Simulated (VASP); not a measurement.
# Sc (I4/mmm) in VASP: notebook

Runs on Sc. Level: PBEsol. Tasks: single point.

All numbers are computed with VASP 6.6.1; they aren't measurements. Logs are shortened: lines on timing, memory, paths and dates and some standing lists are left out, and cuts for length are marked.

**1. The cell of the first run**

The structure is tetragonal, space group I4/mmm (No. 139). Conventional cell: a = 2.850 Å, b = 2.850 Å, c = 4.541 Å, α = 90.00°, β = 90.00°, γ = 90.00°. Within 3.8 Å of Sc (site symmetry 4/mmm) lie 12 Sc at 2.85 to 3.04 Å.

**2. Single point, PBEsol (strain -0.1125 x Voigt [1, 1, 0, 0, 0, 0])**

INCAR reads:

```
SYSTEM = Sc
PREC = Accurate
ENCUT = 520
EDIFF = 1E-6
ISMEAR = 0
SIGMA = 0.15
LREAL = .False.
LASPH = .True.
NELM = 100
ALGO = Fast
ISIF = 2
LWAVE = .False.
LCHARG = .True.
GGA = PS
LELF = .True.
LVHAR = .True.
NBANDS = 12
```

KPOINTS reads:

```
regular mesh
0
Gamma
  18 18 18
  0 0 0
```

POSCAR reads:

```
Sc
1.0
    0.0000000000      2.0150687500      2.2705000000
    2.0150687500      0.0000000000      2.2705000000
    2.0150687500      2.0150687500      0.0000000000
Sc
1
Direct
    0.0000000000      0.0000000000      0.0000000000
```

Potentials or basis: VASP PAW PBE potentials, release 64 (Sc_sv).

Started as:

```bash
$ cat potpaw_PBE.64/Sc_sv/POTCAR > POTCAR
$ mpirun -np 1 vasp_std > vasp.out
```

OUTCAR:

```text
SYSTEM = Sc
   PREC = Accurate
   ENCUT = 520
   EDIFF = 1E-6
   ISMEAR = 0
   LREAL = .False.
   LASPH = .True.
   NELM = 100
   ISIF = 2
   GGA = PS

 ion  position               nearest neighbor table
   1  0.000  0.000  0.000-

  LATTYP: Found a body centered tetragonal cell.
 ALAT       =     2.8497375554
 C/A-ratio  =     1.5934800703

  Lattice vectors:

 A1 = (  -2.0150687500,   0.0000000000,   2.2705000000)
 A2 = (   2.0150687500,   0.0000000000,   2.2705000000)
 A3 = (   0.0000000000,   2.0150687500,  -2.2705000000)

Analysis of symmetry for initial positions (statically):
=====================================================================
 Subroutine PRICEL returns:
 Original cell was already a primitive cell.

 Routine SETGRP: Setting up the symmetry group for a
 body centered tetragonal supercell.

 Subroutine GETGRP returns: Found 16 space group operations
 (whereof 16 operations were pure point group operations)
 out of a pool of 16 trial point group operations.

The static configuration has the point symmetry D_4h.

Analysis of symmetry for dynamics (positions and initial velocities):
=====================================================================
 Subroutine PRICEL returns:
 Original cell was already a primitive cell.

 Routine SETGRP: Setting up the symmetry group for a
 body centered tetragonal supercell.

 Subroutine GETGRP returns: Found 16 space group operations
 (whereof 16 operations were pure point group operations)
 out of a pool of 16 trial point group operations.

The dynamic configuration has the point symmetry D_4h.

 Subroutine INISYM returns: Found 16 space group operations
 (whereof 16 operations are pure point group operations),
 and found     1 'primitive' translations

----------------------------------------------------------------------------------------

                                     Primitive cell

  volume of cell :      18.4387

  direct lattice vectors                    reciprocal lattice vectors
     0.000000000  2.015068750  2.270500000    -0.248130492  0.248130492  0.220215811
     2.015068750  0.000000000  2.270500000     0.248130492 -0.248130492  0.220215811
     2.015068750  2.015068750  0.000000000     0.248130492  0.248130492 -0.220215811

  length of vectors
     3.035732583  3.035732583  2.849737555     0.414285512  0.414285512  0.414285512

  position of ions in fractional coordinates (direct lattice)
     0.000000000  0.000000000  0.000000000

  ion indices of the primitive-cell ions
   primitive index   ion index
                 1           1

----------------------------------------------------------------------------------------

 KPOINTS: regular mesh

Automatic generation of k-mesh.
 Grid dimensions read from file:
 generate k-points for:   18   18   18

 Generating k-lattice:

  Cartesian coordinates                     Fractional coordinates (reciprocal lattice)
    -0.013785027  0.013785027  0.012234212     0.055555556  0.000000000  0.000000000
     0.013785027 -0.013785027  0.012234212     0.000000000  0.055555556  0.000000000
     0.013785027  0.013785027 -0.012234212     0.000000000  0.000000000  0.055555556

  Length of vectors
     0.023015862  0.023015862  0.023015862

  Shift w.r.t. Gamma in fractional coordinates (k-lattice)
     0.000000000  0.000000000  0.000000000

 Subroutine IBZKPT returns following result:
 ===========================================

 Found    480 irreducible k-points:

 Following reciprocal coordinates:
            Coordinates               Weight
  0.000000  0.000000  0.000000      1.000000
  0.055556 -0.000000  0.000000      8.000000
  0.111111 -0.000000  0.000000      8.000000
  0.166667 -0.000000  0.000000      8.000000
  0.222222 -0.000000  0.000000      8.000000
  0.277778  0.000000  0.000000      8.000000
[... 16 lines left out ...]
 -0.277778  0.055556  0.000000      8.000000
 -0.222222  0.055556  0.000000      8.000000
 [... further k-points ...]
   k-points           NKPTS =    480   k-points in BZ     NKDIM =    480   number of bands    NBANDS=     12
   number of dos      NEDOS =    301   number of ions     NIONS =      1
   total plane-waves  NPLWV =  13824
   dimension x,y,z NGX =    24 NGY =   24 NGZ =   24
   dimension x,y,z NGXF=    48 NGYF=   48 NGZF=   48
   ions per type =               1
   NGX,Y,Z   is equivalent  to a cutoff of  13.14, 13.14, 14.00 a.u.
   NGXF,Y,Z  is equivalent  to a cutoff of  26.29, 26.29, 28.00 a.u.
 SYSTEM =  Sc
   PREC   = accura    normal or accurate (medium, high low for compatibility)
   ISTART =      0    job   : 0-new  1-cont  2-samecut
   ICHARG =      2    charge: 1-file 2-atom 10-const
   ISPIN  =      1    spin polarized calculation?
   LNONCOLLINEAR =      F non collinear calculations
   LSORBIT =      F    spin-orbit coupling
   LASPH  =      T    aspherical Exc in radial PAW
   ENCUT  =  520.0 eV  38.22 Ry    6.18 a.u.   5.64  5.64  5.30*2*pi/ulx,y,z
   NELM   =    100;   NELMIN=  2; NELMDL= -5     # of ELM steps
   EDIFF  = 0.1E-05   stopping-criterion for ELM
   LREAL  =      F    real-space projection
   EDIFFG = 0.1E-04   stopping-criterion for IOM
   NSW    =      0    number of steps for IOM
   IBRION =     -1    ionic relax: 0-MD 1-quasi-New 2-CG
   NFREE  =      0    steps in history (QN), initial steepest desc. (CG)
   ISIF   =      2    stress and relaxation
   ISYM   =      2    0-nonsym 1-usesym 2-fastsym
   POTIM  = 0.5000    time-step for ionic-motion
   TEBEG  =    0.0;   TEEND  =   0.0 temperature during run
   PSTRESS=    0.0 pullay stress
   NELECT =      11.0000    total number of electrons
   NUPDOWN=      -1.0000    fix difference up-down
   EMIN   =  10.00;   EMAX   =-10.00  energy-range for DOS
   EFERMI =   0.00;   METHOD = LEGACY
   ISMEAR =     0;   SIGMA  =   0.15  broadening in eV -4-tet -1-fermi 0-gaus
   EFERMI_NEDOS =   21; number of points for ismear=-14 and -15
   IALGO  =     68    algorithm
   IMIX   =      4    mixing-type and parameters
     AMIX     =   0.40;   BMIX     =  1.00
     AMIX_MAG =   1.60;   BMIX_MAG =  1.00
  volume/ion in A,a.u.               =      18.44       124.43
  Fermi-wavevector in a.u.,A,eV,Ry     =   1.378146  2.604319 25.841370  1.899287
  Thomas-Fermi vector in A             =   2.503235
   LORBIT       =      0    0 simple, 1 ext, 2 COOP (PROOUT), +10 PAW based schemes
   GGA     = PS    functional components
   LHFCALC =     F    Hartree Fock is set to
   AEXX    =    0.0000 exact exchange contribution
   IVDW    =     0    specifies the selected vdW correction
   LEPSILON=     F    determine dielectric tensor
   LRPA    =     F    only Hartree local field effects (RPA)
 non-spin polarized calculation
 RMM-DIIS sequential band-by-band and
 Gauss-broadening in eV      SIGMA  =   0.15
  energy-cutoff  :      520.00
  volume of cell :       18.44
 maximum number of plane-waves:       517
   NGX = 11   NGY = 11   NGZ = 11

 number of electron      10.9999999 magnetization

 Free energy of the ion-electron system (eV)
  ---------------------------------------------------
  ext. energy  EPLUGINS =         0.00000000
  ---------------------------------------------------
  free energy    TOTEN  =        -6.28024777 eV

  energy without entropy =       -6.26554962  energy(sigma->0) =       -6.27289869

 E-fermi :   5.4946     XC(G=0): -11.2432

 val. band max:        5.4872208801   @ k =  -0.4444   0.2222   0.0556
 cond. band min:       5.4984593037   @ k =  -0.4444   0.2778   0.1667
 fundamental gap:      0.0112384236
 Fermi energy:         5.4945700691

 k-point     1 :       0.0000    0.0000    0.0000
  band No.  band energies     occupation
      1     -43.0537      2.00000
      2     -21.2646      2.00000
      3     -21.2439      2.00000
      4     -21.2439      2.00000
      5      -0.0827      2.00000
      6       6.7520      0.00000
      7       7.8778      0.00000
      8       7.8778      0.00000
      9       8.6352      0.00000
     10      10.0632      0.00000
     11      19.9414      0.00000
     12      22.3926      0.00000

 k-point     2 :       0.0556   -0.0000    0.0000
  band No.  band energies     occupation
      1     -43.0475      2.00000
      2     -21.2856      2.00000
      3     -21.2628      2.00000
      4     -21.2454      2.00000
      5       0.0224      2.00000
      6       6.7719      0.00000
      7       7.8059      0.00000
      8       7.9204      0.00000
      9       8.6245      0.00000
     10      10.0122      0.00000
     11      20.0825      0.00000
     12      22.3466      0.00000

 k-point     3 :       0.1111   -0.0000    0.0000
  band No.  band energies     occupation
      1     -43.0299      2.00000
      2     -21.3798      2.00000
      3     -21.2825      2.00000
      4     -21.2496      2.00000
      5       0.3285      2.00000
      6       6.7950      0.00000
      7       7.6178      0.00000
      8       8.0372      0.00000
      9       8.6354      0.00000
     10       9.8790      0.00000
     11      20.4325      0.00000
     12      21.8731      0.00000
[... 286 lines left out ...]
 k-point    23 :      -0.2778    0.0556    0.0000
  band No.  band energies     occupation
      1     -42.9132      2.00000
      2     -21.9813      2.00000
      3     -21.4009      2.00000
      4     -21.2644      2.00000
      5       2.4206      2.00000
      6       6.1119      0.00000
      7       7.0802      0.00000
      8       8.2489      0.00000
      9       9.5955      0.00000
     10       9.9962      0.00000
     11      17.8055      0.00000
     12      20.1872      0.00000

 k-point    24 :      -0.2222    0.0556    0.0000
  band No.  band energies     occupation
      1     -42.9482      2.00000
      2     -21.8090      2.00000
      3     -21.3663      2.00000
      4     -21.2553      2.00000
      5       1.7707      2.00000
      6       6.3454      0.00000
      7       7.1957      0.00000
      8       8.3465      0.00000
      9       9.3928      0.00000
     10       9.4892      0.00000
     11      18.9913      0.00000
     12      20.7147      0.00000

 [... further k-points ...]

------------------------ aborting loop because EDIFF is reached ----------------------------------------

  FORCE on cell =-STRESS in cart. coord.  units (eV):
  Direction    XX          YY          ZZ          XY          YZ          ZX
  --------------------------------------------------------------------------------------
  -------------------------------------------------------------------------------------
  Total        2.4054316      2.4054316      1.8912279      0.0000000      0.0000000      0.0000000
  in kB      209.0125495    209.0125495    164.3324087      0.0000000      0.0000000      0.0000000
  external PRESSURE =     194.1191693 kB  Pullay stress =       0.0000000 kB

 VOLUME and BASIS-vectors are now :
 -----------------------------------------------------------------------------
  energy-cutoff  :      520.00
  volume of cell :       18.44
      direct lattice vectors                 reciprocal lattice vectors
     0.000000000  2.015068750  2.270500000    -0.248130492  0.248130492  0.220215811
     2.015068750  0.000000000  2.270500000     0.248130492 -0.248130492  0.220215811
     2.015068750  2.015068750  0.000000000     0.248130492  0.248130492 -0.220215811

 POSITION                                       TOTAL-FORCE (eV/Angst)
 -----------------------------------------------------------------------------------
      0.00000      0.00000      0.00000        -0.000000     -0.000000      0.000000
 -----------------------------------------------------------------------------------
    total drift:                                0.000000      0.000000     -0.000000

  FREE ENERGIE OF THE ION-ELECTRON SYSTEM (eV)
  ---------------------------------------------------
  free  energy   TOTEN  =        -6.2802477695 eV

  energy  without entropy=       -6.2655496166  energy(sigma->0) =       -6.27289869
```

Run time: 40 s. Hardware: 1 thread of Intel Xeon 6975P-C (Granite Rapids), shared host; peak memory 0.22 GiB.

Results:

- Free energy: -6.2802 eV
- Pressure: 19.4 GPa
- Band gap on the k mesh: zero (an odd number of electrons rules out a gap without spin polarisation)

Stress tensor (GPa, compression positive):
```
20.90  0.00  0.00
 0.00 20.90  0.00
 0.00  0.00 16.43
```

Levels at points of the mesh, in eV from the Fermi level:
```tsv
k point	band 1	band 2	band 3	band 4	band 5	band 6	band 7	band 8	band 9	band 10
(0.00, 0.00, 0.00)	-48.55	-26.76	-26.74	-26.74	-5.58	1.26	2.38	2.38	3.14	4.57
(0.50, 0.00, 0.00)	-48.34	-27.80	-26.94	-26.79	-2.13	1.14	1.22	2.35	5.06	5.47
(0.50, 0.50, 0.00)	-48.34	-27.67	-26.98	-26.98	-2.25	-0.94	1.99	5.37	5.58	5.58
(0.50, 0.00, 0.50)	-48.24	-27.72	-27.29	-27.03	-2.25	-1.18	4.07	5.11	5.11	6.09
```

Caveat: the cell differs from its parent crystal (strain -0.1125 x Voigt [1, 1, 0, 0, 0, 0]); the cell stands under pressure; the PAW data sets were made with another functional, which shifts forces and pressure a little.

**3. Single point, PBEsol (strain +0.1125 x Voigt [1, 1, 0, 0, 0, 0])**

INCAR reads:

```
  ALGO = Fast
  EDIFF = 1E-7
  ENCUT = 520
  GGA = PS
  ISIF = 2
  ISMEAR = 0
  LASPH = True
  LCHARG = False
  LREAL = False
  LWAVE = False
  NBANDS = 12
  NELM = 80
  PREC = Accurate
  SIGMA = 0.15
```

KPOINTS reads:

```
k-points
0
Gamma
  18 18 18
```

POSCAR reads:

```
Sc
1.0
    0.0000000000      2.5259312500      2.2705000000
    2.5259312500      0.0000000000      2.2705000000
    2.5259312500      2.5259312500      0.0000000000
Sc
1
Direct
    0.0000000000      0.0000000000      0.0000000000
```

Potentials or basis: VASP PAW PBE potentials, release 64 (Sc_sv).

Started as:

```bash
$ cat potpaw_PBE.64/Sc_sv/POTCAR > POTCAR
$ mpirun -np 1 vasp_std > vasp.out
```

Run time: 1.8 min. Hardware: 1 thread of Intel Xeon 6975P-C (Granite Rapids), shared host; peak memory 0.28 GiB.

The run converged. Its results:

```
Free energy            : -6.4054 eV
Pressure               : -7.9 GPa
Band gap on the k mesh : zero (an odd number of electrons rules out a gap without spin polarisation)
```

Stress tensor (GPa, compression positive):
```
-8.54  0.00  0.00
 0.00 -8.54  0.00
 0.00  0.00 -6.70
```

Levels at points of the mesh, in eV from the Fermi level:
| k point | band 3 | band 4 | band 5 | band 6 | band 7 | band 8 |
| --- | --- | --- | --- | --- | --- | --- |
| (0.00, 0.00, 0.00) | -28.25 | -28.25 | -4.86 | 1.19 | 1.19 | 1.71 |
| (0.50, 0.00, 0.00) | -28.30 | -28.27 | -1.60 | 0.04 | 0.94 | 1.59 |
| (0.50, 0.50, 0.00) | -28.36 | -28.36 | -1.10 | -0.58 | 2.43 | 3.15 |
| (0.50, 0.00, 0.50) | -28.35 | -28.30 | -1.31 | -0.34 | 1.04 | 3.08 |

Caveat: the cell differs from its parent crystal (strain +0.1125 x Voigt [1, 1, 0, 0, 0, 0]); the cell stands under tension; the PAW data sets were made with another functional, which shifts forces and pressure a little.

[end of part 1 of 2]
